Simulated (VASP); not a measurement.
# Al16HO24 (a cell with a defect) in VASP: further runs

Al16HO24 (a cell with a defect) is run at these levels: LDA, PBE; tasks: single point.

Everything below comes from runs of VASP 6.6.1. Logs are shortened: lines on timing, memory, paths and dates and some standing lists are left out, and cuts for length are marked.

## Step 1: The cell of the first run

The cell holds a defect, 41 atoms: a = 5.181 Å, b = 10.361 Å, c = 10.361 Å, α = 55.29°, β = 55.29°, γ = 55.29°.

## Step 2: Single point, LDA

Contents of INCAR:

```
PREC = Accurate
ENCUT = 520
EDIFF = 1E-6
ISMEAR = -1
SIGMA = 0.01
LREAL = Auto
LASPH = True
NELM = 120
ALGO = Normal
ISIF = 2
LWAVE = False
LCHARG = False
GGA = CA
NBANDS = 122
NELECT = 194.0
GGA_COMPAT = False
```

Contents of KPOINTS:

```
Automatic mesh
0
Gamma
  1 1 1
  0.25 0.25 0.25
```

Contents of POSCAR:

```
Al16HO24
1.0
    2.4039417600      1.3879164200      4.3742070900
   -4.8078835200      2.7758328500      8.7484141900
    0.0000000000     -5.5516656900      8.7484141900
Al O H
16 24 1
Direct
    0.6436385500      0.3225746400      0.3269461000
    0.8519305400      0.4257110900      0.4275744800
    0.1485031700      0.0740268200      0.0720044000
    0.3558716500      0.1720431400      0.1771002700
    0.6622305100      0.3257386500      0.8265596100
    0.8697206900      0.4390584400      0.9357891300
    0.1473365400      0.0742869600      0.5760126000
    0.3523199500      0.1767902600      0.6769476800
    0.6469434400      0.8226320900      0.3237897500
    0.8518913200      0.9251562900      0.4247149300
    0.1295552000      0.5602431200      0.0649184700
    0.3369557500      0.6737247200      0.1741223800
    0.6433696200      0.8274242800      0.8235907000
    0.8509676900      0.9253462200      0.9287237600
    0.1471851300      0.5737719900      0.5731774800
    0.3555102800      0.6768913700      0.6737813000
    0.4417744300      0.0268896500      0.3772720700
    0.9413262000      0.1240093900      0.2787418400
    0.0535116000      0.3605820800      0.2403057200
    0.7501084300      0.2212943200      0.0304610100
    0.2479866600      0.2762609900      0.4765646700
    0.5179761600      0.4674209600      0.1376043000
    0.4435705000      0.0290795300      0.8730037600
    0.9469503600      0.1238265000      0.7801267400
    0.0680998500      0.3736448800      0.7198638200
    0.7472650300      0.2194540300      0.5334390600
    0.2757875400      0.2632600700      0.9697365100
    0.5586442400      0.4719764800      0.6260318700
    0.4405179000      0.5274525500      0.3747632000
    0.9310906800      0.6258100700      0.2809580300
    0.0523676100      0.8756306200      0.2205681600
    0.7236647900      0.7361172700      0.0310283500
    0.2519308500      0.7799826500      0.4673652700
    0.5557770800      0.9703492400      0.1277034900
    0.4811457600      0.5320085800      0.8631383400
    0.9455770200      0.6388640000      0.7604029900
    0.0579843000      0.8753881500      0.7220042100
    0.7512052400      0.7232466200      0.5241767700
    0.2492958000      0.7782389300      0.9701898900
    0.5574567100      0.9726248400      0.6234190600
    0.9995226400      0.4997197600      0.0003550100
```

Potentials or basis: VASP PAW LDA potentials, release 64 (Al, O, H).

Command:

```
cat potpaw_LDA.64/Al/POTCAR potpaw_LDA.64/O/POTCAR potpaw_LDA.64/H/POTCAR > POTCAR
mpirun -np 1 vasp_std > vasp.out
```

OUTCAR:

```text
PREC = Accurate
   ENCUT = 520
   EDIFF = 1E-6
   ISMEAR = -1
   LREAL = Auto
   LASPH = True
   NELM = 120
   ISIF = 2
   GGA = CA
   NELECT = 194.0

 ion  position               nearest neighbor table
   1  0.644  0.323  0.327-  21 1.87  22 1.87  18 1.88  19 1.96  29 1.98  26 2.01   2 2.69   8 2.80
                            12 2.83   4 2.85   6 3.14   2 3.23  10 3.25
   2  0.852  0.426  0.428-  30 1.86  28 1.87  21 1.88  19 1.92  26 2.01  29 2.02   1 2.69   7 2.81
                            15 2.82  11 2.88   1 3.23   9 3.24   5 3.28
   3  0.149  0.074  0.072-  20 1.86  23 1.87  31 1.88  27 1.93  18 2.01  34 2.01   4 2.68  14 2.81
                            10 2.83   6 2.90   8 3.22   4 3.24  12 3.29
   4  0.356  0.172  0.177-  17 1.87  19 1.87  20 1.87  34 1.96  27 1.98  18 2.00   3 2.68   9 2.80
                             5 2.82   1 2.85  11 3.12   3 3.24   7 3.27
   5  0.662  0.326  0.827-  24 1.90  27 1.90  28 1.91  20 1.94  25 1.95  35 1.96   8 2.77   4 2.82
                            16 2.83   6 2.85   6 3.20   2 3.28  14 3.29  11 3.32
   6  0.870  0.439  0.936-  41 1.66  22 1.88  36 1.89  27 1.90  35 2.06  20 2.19  25 2.20   5 2.85
                            15 2.88   3 2.90  11 2.94  13 3.13   1 3.14   5 3.20  12 3.33  11 3.33
   7  0.147  0.074  0.576-  26 1.87  37 1.87  17 1.88  21 1.97  40 1.98  24 1.99   8 2.68   2 2.81
                            14 2.83  10 2.83   8 3.25  16 3.25   4 3.27
   8  0.352  0.177  0.677-  25 1.84  26 1.85  23 1.85  21 1.97  24 1.99  40 2.00   7 2.68   5 2.77
                            13 2.80   1 2.80   3 3.22  15 3.24   7 3.25
   9  0.647  0.823  0.324-  30 1.84  33 1.85  34 1.85  38 1.97  31 1.99  17 2.00  10 2.68  12 2.77
                             4 2.80  16 2.80  14 3.22   2 3.24  10 3.25
  10  0.852  0.925  0.425-  18 1.87  33 1.87  40 1.88  38 1.97  17 1.98  31 1.99   9 2.68  15 2.81
                             3 2.83   7 2.83   9 3.25   1 3.25  13 3.27
  11  0.130  0.560  0.065-  41 1.66  35 1.88  19 1.89  32 1.90  22 2.06  39 2.20  30 2.20  12 2.86
                             2 2.88  14 2.90   6 2.94   4 3.12  16 3.14  12 3.20   5 3.32   6 3.33
  12  0.337  0.674  0.174-  31 1.90  32 1.91  29 1.91  39 1.94  30 1.95  22 1.96   9 2.77  13 2.82
                             1 2.83  11 2.86  11 3.20  15 3.28   3 3.29   6 3.33
  13  0.643  0.827  0.824-  40 1.87  36 1.87  39 1.87  23 1.96  32 1.99  37 2.00  14 2.68   8 2.80
                            12 2.82  16 2.85   6 3.13  14 3.24  10 3.27
  14  0.851  0.925  0.929-  39 1.86  34 1.87  24 1.88  32 1.93  37 2.01  23 2.01  13 2.68   3 2.81
                             7 2.83  11 2.90   9 3.22  13 3.24   5 3.29
  15  0.147  0.574  0.573-  25 1.86  29 1.87  38 1.88  36 1.92  33 2.01  28 2.02  16 2.69  10 2.81
                             2 2.82   6 2.88  16 3.23   8 3.24  12 3.28
  16  0.356  0.677  0.674-  38 1.87  35 1.87  37 1.88  36 1.96  28 1.98  33 2.01  15 2.69   9 2.80
                             5 2.83  13 2.85  11 3.14  15 3.23   7 3.25
  17  0.442  0.027  0.377-   4 1.87   7 1.88  10 1.98   9 2.00
  18  0.941  0.124  0.279-  10 1.87   1 1.88   4 2.00   3 2.01
  19  0.054  0.361  0.240-   4 1.87  11 1.89   2 1.92   1 1.96
  20  0.750  0.221  0.030-   3 1.86   4 1.87   5 1.94   6 2.19
  21  0.248  0.276  0.477-   1 1.87   2 1.88   8 1.97   7 1.97
  22  0.518  0.467  0.138-   1 1.87   6 1.88  12 1.96  11 2.06
[... 232 lines left out ...]
     AMIX_MAG =   1.60;   BMIX_MAG =  1.00
  volume/ion in A,a.u.               =       8.54        57.65
  Fermi-wavevector in a.u.,A,eV,Ry     =   1.344444  2.540631 24.592943  1.807530
  Thomas-Fermi vector in A             =   2.472437
   LORBIT       =      0    0 simple, 1 ext, 2 COOP (PROOUT), +10 PAW based schemes
   GGA     = CA    functional components
   LHFCALC =     F    Hartree Fock is set to
   AEXX    =    0.0000 exact exchange contribution
   IVDW    =     0    specifies the selected vdW correction
   LEPSILON=     F    determine dielectric tensor
   LRPA    =     F    only Hartree local field effects (RPA)
 non-spin polarized calculation
  energy-cutoff  :      520.00
  volume of cell :      350.27
 maximum number of plane-waves:      9444
 NGX is ok and might be reduce to    40

 number of electron     193.9999991 magnetization

 Free energy of the ion-electron system (eV)
  ---------------------------------------------------
  ext. energy  EPLUGINS =         0.00000000
  ---------------------------------------------------
  free energy    TOTEN  =      -322.96760791 eV

  energy without entropy =     -322.96760791  energy(sigma->0) =     -322.96760791

 E-fermi :   8.5259     XC(G=0): -12.0933

 val. band max:        8.2396304464   @ k =   0.2500   0.2500   0.2500
 cond. band min:      12.3254952321   @ k =   0.2500   0.2500   0.2500
 fundamental gap:      4.0858647858
 Fermi energy:         8.5259363970

 k-point     1 :       0.2500    0.2500    0.2500
  band No.  band energies     occupation
      1     -13.1075      2.00000
      2     -12.1333      2.00000
      3     -12.0838      2.00000
      4     -12.0593      2.00000
      5     -11.9502      2.00000
      6     -11.8324      2.00000
[... 101 lines left out ...]
    108      15.1764      0.00000
    109      15.3240      0.00000
 [bands above 109 left out]

------------------------ aborting loop because EDIFF is reached ----------------------------------------

  FORCE on cell =-STRESS in cart. coord.  units (eV):
  Direction    XX          YY          ZZ          XY          YZ          ZX
  --------------------------------------------------------------------------------------
  -------------------------------------------------------------------------------------
  Total       -2.4219905     -1.4474909    -13.7067417     -0.3473462      0.0600727     -1.4314911
  in kB      -11.0786077     -6.6210761    -62.6970303     -1.5888224      0.2747831     -6.5478905
  external PRESSURE =     -26.7989047 kB  Pullay stress =       0.0000000 kB

 VOLUME and BASIS-vectors are now :
 -----------------------------------------------------------------------------
  energy-cutoff  :      520.00
  volume of cell :      350.27
      direct lattice vectors                 reciprocal lattice vectors
     2.403941760  1.387916420  4.374207090     0.207991728  0.120084080  0.076204287
    -4.807883520  2.775832850  8.748414190    -0.103995864  0.060042040  0.038102144
     0.000000000 -5.551665690  8.748414190    -0.000000000 -0.120084080  0.038102144

 POSITION                                       TOTAL-FORCE (eV/Angst)
 -----------------------------------------------------------------------------------
     -0.00363     -0.02637      8.49768         0.001142     -0.029050      0.024088
      0.00122     -0.00964     11.19142         0.026055      0.013271     -0.026449
      0.00108      0.01185      1.92713        -0.001272      0.017735      0.027396
      0.02833     -0.01172      4.61111         0.007654     -0.033402     -0.019542
      0.02585     -2.76547     12.97752         0.033944      0.004958      0.024221
     -0.02018     -2.76934     15.83207        -0.023839      0.018871     -0.115941
[... 33 lines left out ...]
     -3.33617      0.01253     16.40128        -0.094949     -0.011448     -0.002854
      0.00020      2.77242      8.74698         0.000742      0.000300     -0.001758
 -----------------------------------------------------------------------------------
    total drift:                               -0.001448     -0.001231     -0.002397

  FREE ENERGIE OF THE ION-ELECTRON SYSTEM (eV)
  ---------------------------------------------------
  free  energy   TOTEN  =      -322.9676079050 eV

  energy  without entropy=     -322.9676079050  energy(sigma->0) =     -322.96760791
```

OSZICAR:

```text
N       E                     dE             d eps       ncg     rms          rms(c)
DAV:   1     0.102335808343E+04    0.10234E+04   -0.10338E+05   244   0.152E+03
DAV:   2    -0.290194135396E+03   -0.13136E+04   -0.12866E+04   302   0.324E+02
DAV:   3    -0.357105873071E+03   -0.66912E+02   -0.66643E+02   288   0.780E+01
DAV:   4    -0.357827720140E+03   -0.72185E+00   -0.72023E+00   296   0.891E+00
DAV:   5    -0.357838734348E+03   -0.11014E-01   -0.11004E-01   280   0.104E+00    0.353E+01
DAV:   6    -0.324078030411E+03    0.33761E+02   -0.14896E+02   280   0.332E+01    0.127E+01
DAV:   7    -0.323418364633E+03    0.65967E+00   -0.30247E+00   288   0.515E+00    0.648E+00
DAV:   8    -0.323002572556E+03    0.41579E+00   -0.44670E-01   280   0.232E+00    0.183E+00
DAV:   9    -0.322968053533E+03    0.34519E-01   -0.68057E-02   288   0.942E-01    0.550E-01
DAV:  10    -0.322967811942E+03    0.24159E-03   -0.89195E-03   272   0.306E-01    0.251E-01
DAV:  11    -0.322967601095E+03    0.21085E-03   -0.18708E-03   296   0.182E-01    0.104E-01
DAV:  12    -0.322967613659E+03   -0.12564E-04   -0.24143E-04   296   0.616E-02    0.488E-02
DAV:  13    -0.322967610716E+03    0.29429E-05   -0.11902E-04   288   0.484E-02    0.175E-02
DAV:  14    -0.322967608016E+03    0.26993E-05   -0.25641E-05   280   0.202E-02    0.788E-03
DAV:  15    -0.322967607905E+03    0.11149E-06   -0.56552E-06   248   0.778E-03
   1 F= -.32296761E+03 E0= -.32296761E+03  d E =-.218041E-12
```

stdout:

```text
POSCAR found type information on POSCAR AlO H
 POSCAR found :  3 types and      41 ions
 scaLAPACK will be used
 LDA part: xc-table for (Slater(with rela. corr.)+CA(PZ))
 , standard interpolation
 POSCAR, INCAR and KPOINTS ok, starting setup
 FFT: planning ... GRIDC
 FFT: planning ... GRID_SOFT
 FFT: planning ... GRID
 WAVECAR not read
 entering main loop
 the old and the new charge density differ
 old charge density:   193.00000 new  194.00000
    0.353E+01
```

Wall time 3.1 min (1 thread of Intel Xeon (Emerald Rapids), shared host); peak memory 0.42 GiB.

Results:

```
Free energy   : -322.9676 eV
Largest force : 0.121 eV/Å
```

Forces on the atoms (eV/Å):
```
Al   0.001 -0.029  0.024
Al   0.026  0.013 -0.026
Al  -0.001  0.018  0.027
Al   0.008 -0.033 -0.020
Al   0.034  0.005  0.024
Al  -0.024  0.019 -0.116
Al   0.001  0.009  0.014
Al   0.001 -0.003 -0.018
Al  -0.008  0.003  0.021
Al  -0.004 -0.008 -0.011
Al   0.020 -0.018  0.118
Al  -0.028 -0.006 -0.019
Al  -0.001  0.034  0.023
Al  -0.005 -0.017 -0.031
Al  -0.022 -0.015  0.026
Al   0.002  0.028 -0.025
O    0.099  0.011  0.001
O    0.051  0.082 -0.004
O   -0.065 -0.068 -0.027
O   -0.021  0.051 -0.035
O    0.046 -0.081 -0.007
O   -0.084  0.028  0.047
O    0.101 -0.013 -0.011
O    0.046  0.083  0.009
O   -0.042 -0.044 -0.040
O   -0.053  0.087 -0.005
O    0.030 -0.100  0.033
O   -0.100  0.014  0.005
O    0.099 -0.009 -0.006
O    0.044  0.049  0.036
O   -0.044 -0.088 -0.012
O   -0.036  0.100 -0.038
O    0.053 -0.079  0.003
O   -0.098  0.011  0.013
O    0.081 -0.027 -0.047
O    0.065  0.066  0.036
O   -0.055 -0.080  0.005
O   -0.047  0.081  0.002
O    0.024 -0.061  0.033
O   -0.095 -0.011 -0.003
H    0.001  0.000 -0.002
```

Caveat: the k points lie up to 1.22 Å⁻¹ apart, too coarse for converged energies, forces and pressures; the cell carries a net charge on a neutralising background, which shifts energy and pressure; the cell is charged against a uniform background, so pressure and absolute levels hang on convention.

(Continued in part 2 of 2.)
